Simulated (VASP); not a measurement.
# Pb (P6/mmm) in VASP: single point with r2SCAN

Aim: the single point of Pb with r2SCAN.

Everything below comes from runs of VASP 6.6.1. Logs are shortened: lines on timing, memory, paths and dates and some standing lists are left out, and cuts for length are marked.

### 1 The cell of the first run

It takes space group P6/mmm (No. 191, hexagonal). The conventional cell has a = 5.677 Å, b = 5.677 Å, c = 3.364 Å, α = 90.00°, β = 90.00°, γ = 120.00°. Within 4.4 Å of Pb (site symmetry 6/mmm) lie 14 Pb at 3.36 to 3.68 Å. Within 4.3 Å of Pb (site symmetry -6m2) lie 11 Pb at 3.28 to 3.68 Å.

This isn't the form of Pb at room conditions, which is fcc.

### 2 Single point, r2SCAN

File POSCAR:

```
Pb
1.0
    5.6768991651      0.0000000000      0.0000000000
   -2.8384495826      4.9163388917      0.0000000000
    0.0000000000      0.0000000000      3.3640225007
Pb
3
Direct
    0.0000000000      0.0000000000      0.0000000000
    0.3333333333      0.6666666667      0.5000000000
    0.6666666667      0.3333333333      0.5000000000
```

File INCAR.step1:

```
ALGO = Normal
EDIFF = 1E-4
ENCUT = 520
GGA = PE
ISMEAR = 0
LASPH = True
LCHARG = False
LREAL = False
LWAVE = True
NBANDS = 28
NELM = 60
PREC = Accurate
SIGMA = 0.1
```

File INCAR.step2:

```
ALGO = Normal
EDIFF = 1E-6
ENCUT = 520
ISIF = 2
ISMEAR = 0
ISTART = 1
LASPH = True
LCHARG = False
LMIXTAU = True
LREAL = False
LWAVE = False
METAGGA = R2SCAN
NBANDS = 28
NELM = 60
PREC = Accurate
SIGMA = 0.1
```

File KPOINTS:

```
k-points
0
Gamma
  12 12 12
```

Potentials or basis: VASP PAW PBE potentials, release 64 (Pb_d).

Started as:

```bash
cat potpaw_PBE.64/Pb_d/POTCAR > POTCAR
cp INCAR.step1 INCAR
mpirun -np 1 vasp_std > vasp.out
cp INCAR.step2 INCAR
mpirun -np 1 vasp_std > vasp.out
```

OUTCAR:

```text
EDIFF = 1E-6
   ENCUT = 520
   ISIF = 2
   ISMEAR = 0
   ISTART = 1
   LASPH = True
   LREAL = False
   METAGGA = R2SCAN
   NELM = 60
   PREC = Accurate

 ion  position               nearest neighbor table
   1  0.000  0.000  0.000-   2 3.68   3 3.68   2 3.68   3 3.68   3 3.68   3 3.68   2 3.68   2 3.68
                             3 3.68   3 3.68   2 3.68   2 3.68
   2  0.333  0.667  0.500-   3 3.28   3 3.28   3 3.28   1 3.68   1 3.68   1 3.68   1 3.68   1 3.68
                             1 3.68
   3  0.667  0.333  0.500-   2 3.28   2 3.28   2 3.28   1 3.68   1 3.68   1 3.68   1 3.68   1 3.68
                             1 3.68

  LATTYP: Found a hexagonal cell.
 ALAT       =     5.6768991651
 C/A-ratio  =     0.5925809853

  Lattice vectors:

 A1 = (   5.6768991651,   0.0000000000,   0.0000000000)
 A2 = (  -2.8384495826,   4.9163388917,   0.0000000000)
 A3 = (   0.0000000000,   0.0000000000,   3.3640225007)

Analysis of symmetry for initial positions (statically):
=====================================================================
 Subroutine PRICEL returns:
 Original cell was already a primitive cell.

 Routine SETGRP: Setting up the symmetry group for a
 hexagonal supercell.

 Subroutine GETGRP returns: Found 24 space group operations
 (whereof 24 operations were pure point group operations)
 out of a pool of 24 trial point group operations.

The static configuration has the point symmetry D_6h.

Analysis of symmetry for dynamics (positions and initial velocities):
=====================================================================
 Subroutine PRICEL returns:
 Original cell was already a primitive cell.

 Routine SETGRP: Setting up the symmetry group for a
 hexagonal supercell.

 Subroutine GETGRP returns: Found 24 space group operations
 (whereof 24 operations were pure point group operations)
 out of a pool of 24 trial point group operations.

The dynamic configuration has the point symmetry D_6h.

 Subroutine INISYM returns: Found 24 space group operations
 (whereof 24 operations are pure point group operations),
 and found     1 'primitive' translations

----------------------------------------------------------------------------------------

                                     Primitive cell

  volume of cell :      93.8884

  direct lattice vectors                    reciprocal lattice vectors
     5.676899165  0.000000000  0.000000000     0.176152503  0.101701695  0.000000000
    -2.838449583  4.916338892  0.000000000     0.000000000  0.203403391  0.000000000
     0.000000000  0.000000000  3.364022501     0.000000000  0.000000000  0.297263172

  length of vectors
     5.676899165  5.676899165  3.364022501     0.203403391  0.203403391  0.297263172

  position of ions in fractional coordinates (direct lattice)
     0.000000000  0.000000000  0.000000000
     0.333333333  0.666666667  0.500000000
     0.666666667  0.333333333  0.500000000

  ion indices of the primitive-cell ions
   primitive index   ion index
                 1           1
                 2           2
                 3           3

----------------------------------------------------------------------------------------

 KPOINTS: k-points

Automatic generation of k-mesh.
 Grid dimensions read from file:
 generate k-points for:   12   12   12

 Generating k-lattice:

  Cartesian coordinates                     Fractional coordinates (reciprocal lattice)
     0.014679375  0.008475141  0.000000000     0.083333333  0.000000000  0.000000000
     0.000000000  0.016950283  0.000000000     0.000000000  0.083333333  0.000000000
     0.000000000  0.000000000  0.024771931     0.000000000  0.000000000  0.083333333

  Length of vectors
     0.016950283  0.016950283  0.024771931

  Shift w.r.t. Gamma in fractional coordinates (k-lattice)
     0.000000000  0.000000000  0.000000000

 Subroutine IBZKPT returns following result:
 ===========================================

 Found    133 irreducible k-points:

 Following reciprocal coordinates:
            Coordinates               Weight
  0.000000  0.000000  0.000000      1.000000
  0.083333  0.000000  0.000000      6.000000
  0.166667 -0.000000  0.000000      6.000000
  0.250000  0.000000  0.000000      6.000000
  0.333333  0.000000  0.000000      6.000000
  0.416667  0.000000  0.000000      6.000000
[... 16 lines left out ...]
  0.250000  0.000000  0.083333     12.000000
  0.333333  0.000000  0.083333     12.000000
 [... further k-points ...]
   k-points           NKPTS =    133   k-points in BZ     NKDIM =    133   number of bands    NBANDS=     28
   number of dos      NEDOS =    301   number of ions     NIONS =      3
   total plane-waves  NPLWV =  49392
   dimension x,y,z NGX =    42 NGY =   42 NGZ =   28
   dimension x,y,z NGXF=    84 NGYF=   84 NGZF=   56
   ions per type =               3
   NGX,Y,Z   is equivalent  to a cutoff of  12.30, 12.30, 13.84 a.u.
   NGXF,Y,Z  is equivalent  to a cutoff of  24.60, 24.60, 27.67 a.u.
 SYSTEM =  unknown system
   PREC   = accura    normal or accurate (medium, high low for compatibility)
   ISTART =      1    job   : 0-new  1-cont  2-samecut
   ICHARG =      0    charge: 1-file 2-atom 10-const
   ISPIN  =      1    spin polarized calculation?
   LNONCOLLINEAR =      F non collinear calculations
   LSORBIT =      F    spin-orbit coupling
   LASPH  =      T    aspherical Exc in radial PAW
   ENCUT  =  520.0 eV  38.22 Ry    6.18 a.u.  10.56 10.56  6.25*2*pi/ulx,y,z
   NELM   =     60;   NELMIN=  2; NELMDL=  0     # of ELM steps
   EDIFF  = 0.1E-05   stopping-criterion for ELM
   LREAL  =      F    real-space projection
   EDIFFG = 0.1E-04   stopping-criterion for IOM
   NSW    =      0    number of steps for IOM
   IBRION =     -1    ionic relax: 0-MD 1-quasi-New 2-CG
   NFREE  =      0    steps in history (QN), initial steepest desc. (CG)
   ISIF   =      2    stress and relaxation
   ISYM   =      2    0-nonsym 1-usesym 2-fastsym
   POTIM  = 0.5000    time-step for ionic-motion
   TEBEG  =    0.0;   TEEND  =   0.0 temperature during run
   PSTRESS=    0.0 pullay stress
   NELECT =      42.0000    total number of electrons
   NUPDOWN=      -1.0000    fix difference up-down
   EMIN   =  10.00;   EMAX   =-10.00  energy-range for DOS
   EFERMI =   0.00;   METHOD = LEGACY
   ISMEAR =     0;   SIGMA  =   0.10  broadening in eV -4-tet -1-fermi 0-gaus
   EFERMI_NEDOS =   21; number of points for ismear=-14 and -15
   IALGO  =     38    algorithm
   IMIX   =      4    mixing-type and parameters
     AMIX     =   0.40;   BMIX     =  1.00
     AMIX_MAG =   1.60;   BMIX_MAG =  1.00
  volume/ion in A,a.u.               =      31.30       211.20
  Fermi-wavevector in a.u.,A,eV,Ry     =   1.252047  2.366026 21.328788  1.567622
  Thomas-Fermi vector in A             =   2.385966
   LORBIT       =      0    0 simple, 1 ext, 2 COOP (PROOUT), +10 PAW based schemes
   METAGGA = R2SCAN    functional components
   LHFCALC =     F    Hartree Fock is set to
   AEXX    =    0.0000 exact exchange contribution
   IVDW    =     0    specifies the selected vdW correction
   LEPSILON=     F    determine dielectric tensor
   LRPA    =     F    only Hartree local field effects (RPA)
 non-spin polarized calculation
 Gauss-broadening in eV      SIGMA  =   0.10
  energy-cutoff  :      520.00
  volume of cell :       93.89
 maximum number of plane-waves:      2557
   NGX = 21   NGY = 21   NGZ = 13

 number of electron      41.9999994 magnetization

 Free energy of the ion-electron system (eV)
  ---------------------------------------------------
  ext. energy  EPLUGINS =         0.00000000
  ---------------------------------------------------
  free energy    TOTEN  =      -168.70929256 eV

  energy without entropy =     -168.69949335  energy(sigma->0) =     -168.70439296

 E-fermi :   6.8090     XC(G=0): -10.7373

 val. band max:        6.8070189675   @ k =   0.1667  -0.0000   0.1667
 cond. band min:       6.8148888555   @ k =   0.3333   0.2500   0.1667
 fundamental gap:      0.0078698881
 Fermi energy:         6.8090473352

 k-point     1 :       0.0000    0.0000    0.0000
  band No.  band energies     occupation
      1     -11.1225      2.00000
      2     -10.9380      2.00000
      3     -10.9275      2.00000
      4     -10.9275      2.00000
      5     -10.8452      2.00000
      6     -10.8452      2.00000
[... 20 lines left out ...]
     27      14.8961      0.00000
     28      15.0585      0.00000

 k-point     2 :       0.0833    0.0000    0.0000
  band No.  band energies     occupation
      1     -11.1216      2.00000
      2     -10.9378      2.00000
      3     -10.9285      2.00000
      4     -10.9279      2.00000
      5     -10.8460      2.00000
      6     -10.8452      2.00000
[... 20 lines left out ...]
     27      14.7918      0.00000
     28      14.9522      0.00000

 k-point     3 :       0.1667   -0.0000    0.0000
  band No.  band energies     occupation
      1     -11.1192      2.00000
      2     -10.9396      2.00000
      3     -10.9313      2.00000
      4     -10.9272      2.00000
      5     -10.8482      2.00000
      6     -10.8448      2.00000
[... 20 lines left out ...]
     27      14.6688      0.00000
     28      14.7013      0.00000

 k-point     4 :       0.2500    0.0000    0.0000
  band No.  band energies     occupation
      1     -11.1161      2.00000
      2     -10.9475      2.00000
      3     -10.9349      2.00000
      4     -10.9235      2.00000
      5     -10.8511      2.00000
      6     -10.8434      2.00000
[... 20 lines left out ...]
     27      14.4439      0.00000
     28      14.8305      0.00000

 k-point     5 :       0.3333    0.0000    0.0000
  band No.  band energies     occupation
      1     -11.1130      2.00000
      2     -10.9592      2.00000
      3     -10.9383      2.00000
      4     -10.9184      2.00000
      5     -10.8573      2.00000
      6     -10.8539      2.00000
[... 20 lines left out ...]
     27      14.2339      0.00000
     28      15.0560      0.00000

 k-point     6 :       0.4167    0.0000    0.0000
  band No.  band energies     occupation
      1     -11.1109      2.00000
      2     -10.9696      2.00000
      3     -10.9405      2.00000
      4     -10.9138      2.00000
      5     -10.8681      2.00000
      6     -10.8559      2.00000
[... 463 lines left out ...]
      5     -10.8594      2.00000
      6     -10.8577      2.00000
[... 20 lines left out ...]
     27      14.1027      0.00000
     28      15.7700      0.00000

 k-point    22 :       0.1667   -0.0000    0.0833
  band No.  band energies     occupation
      1     -11.0934      2.00000
      2     -10.9346      2.00000
      3     -10.9328      2.00000
      4     -10.9136      2.00000
      5     -10.8620      2.00000
      6     -10.8552      2.00000
[... 20 lines left out ...]
     27      13.6793      0.00000
     28      15.8704      0.00000

 k-point    23 :       0.2500    0.0000    0.0833
  band No.  band energies     occupation
      1     -11.0905      2.00000
      2     -10.9442      2.00000
      3     -10.9357      2.00000
      4     -10.9087      2.00000
      5     -10.8659      2.00000
      6     -10.8513      2.00000
[... 20 lines left out ...]
     27      13.3933      0.00000
     28      16.0358      0.00000

 k-point    24 :       0.3333    0.0000    0.0833
  band No.  band energies     occupation
      1     -11.0877      2.00000
      2     -10.9559      2.00000
      3     -10.9382      2.00000
      4     -10.9028      2.00000
      5     -10.8703      2.00000
      6     -10.8469      2.00000
[... 20 lines left out ...]
     27      13.1807      0.00000
     28      16.2577      0.00000

 [... further k-points ...]

------------------------ aborting loop because EDIFF is reached ----------------------------------------

  FORCE on cell =-STRESS in cart. coord.  units (eV):
  Direction    XX          YY          ZZ          XY          YZ          ZX
  --------------------------------------------------------------------------------------
  -------------------------------------------------------------------------------------
  Total       -0.0184218     -0.0184218     -0.0251441      0.0000000     -0.0000000      0.0000000
  in kB       -0.3143630     -0.3143630     -0.4290772      0.0000000     -0.0000000      0.0000000
  external PRESSURE =      -0.3526011 kB  Pullay stress =       0.0000000 kB

 VOLUME and BASIS-vectors are now :
 -----------------------------------------------------------------------------
  energy-cutoff  :      520.00
  volume of cell :       93.89
      direct lattice vectors                 reciprocal lattice vectors
     5.676899165  0.000000000  0.000000000     0.176152503  0.101701695  0.000000000
    -2.838449583  4.916338892  0.000000000     0.000000000  0.203403391  0.000000000
     0.000000000  0.000000000  3.364022501     0.000000000  0.000000000  0.297263172

 POSITION                                       TOTAL-FORCE (eV/Angst)
 -----------------------------------------------------------------------------------
      0.00000      0.00000      0.00000         0.000000     -0.000000      0.000000
     -0.00000      3.27756      1.68201         0.000000      0.000000     -0.000000
      2.83845      1.63878      1.68201        -0.000000      0.000000      0.000000
 -----------------------------------------------------------------------------------
    total drift:                               -0.000000      0.000000     -0.000000

  FREE ENERGIE OF THE ION-ELECTRON SYSTEM (eV)
  ---------------------------------------------------
  free  energy   TOTEN  =      -168.7092925648 eV

  energy  without entropy=     -168.6994933541  energy(sigma->0) =     -168.70439296
```

Run time: 13 min. Hardware: 1 thread of Intel Xeon Platinum 8488C (Sapphire Rapids), shared host; peak memory 0.4 GiB.

What came out:

```yaml
Free_energy: -168.7093 eV
Pressure: 0.0 GPa
Band_gap_on_the_k_mesh: zero (bands 21 and 22 overlap by 3.99 eV)
```

Caveat: the PAW data sets were made with another functional, which shifts forces and pressure a little; spin-orbit coupling is left out, which moves the levels of the heavy elements.
